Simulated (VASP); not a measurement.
ZrH: single point with PBEsol

The system is ZrH.

```xyz
4
Lattice="3.2428 0.0000 0.0000 0.0000 3.2428 0.0000 0.0000 0.0000 4.9480" Properties=species:S:1:pos:R:3 pbc="T T T"
Zr    0.0000    1.6214    0.0000
Zr    1.6214    0.0000    2.4740
H    -0.1061   -0.1061    3.4110
H     0.0000    0.0000    1.2370
```

This cell differs from its parent crystal: atom 3 (H) moved by (-0.150, -0.300) A along [1 1 0] and z.

| Quantity | Value |
| --- | --- |
| Program | VASP 6.6.1 |
| Task | single point |
| Functional | PBEsol |
| Potentials or basis | VASP PAW PBE potentials, release 64 (Zr_sv, H) |
| Cutoff | 520 eV |
| k mesh | 14 × 14 × 10 |
| Occupations | gaussian, width 0.15 eV |
| Spin | no spin polarisation |
| Dipole correction | no |
| Further INCAR settings | ALGO = Normal; EDIFF = 1e-06; NBANDS = 21 |

```yaml
Pressure: -0.7 GPa
Largest_force: 2.223 eV/Å
Band_gap_on_the_k_mesh: zero (bands 13 and 14 overlap by 0.94 eV)
```

Forces in eV/Å, atoms in the order of the input:
```
Zr  -0.132 -0.051 -0.610
Zr  -1.182  0.008 -0.993
H    1.377  0.059  1.744
H   -0.063 -0.017 -0.140
```

Stress tensor (GPa, compression positive):
```
 4.51 -0.46  3.64
-0.46 -5.95 -0.62
 3.64 -0.62 -0.75
```

Levels at points of the mesh, in eV from the Fermi level:
| k point | band 11 | band 12 | band 13 | band 14 | band 15 | band 16 |
| --- | --- | --- | --- | --- | --- | --- |
| (0.00, 0.00, 0.00) | -2.96 | -2.54 | 0.04 | 0.64 | 0.73 | 2.29 |
| (0.50, 0.00, 0.00) | -1.92 | -0.75 | -0.59 | -0.19 | 1.63 | 1.87 |
| (0.00, 0.50, 0.00) | -1.98 | -0.72 | -0.66 | -0.31 | 1.67 | 1.94 |
| (0.50, 0.50, 0.00) | -2.92 | -2.84 | -1.87 | 2.83 | 3.93 | 4.32 |
| (0.00, 0.00, 0.50) | -1.80 | -1.73 | -0.11 | 0.19 | 1.72 | 1.83 |
| (0.50, 0.00, 0.50) | -2.75 | -0.12 | 0.32 | 0.57 | 0.58 | 1.06 |
| (0.00, 0.50, 0.50) | -2.76 | -0.25 | 0.22 | 0.50 | 0.57 | 1.08 |
| (0.50, 0.50, 0.50) | -2.00 | -1.94 | -0.35 | -0.29 | 1.55 | 1.69 |

Run time: 15 min on 1 thread of Intel Xeon 8259CL (shared host), peak memory 0.9 GiB.

Caveat: the cell differs from its parent crystal (atom 3 (H) moved by (-0.150, -0.300) A along [1 1 0] and z); the stress differs along the axes, from -6 to 5 GPa; the PAW data sets were made with another functional, which shifts forces and pressure a little.
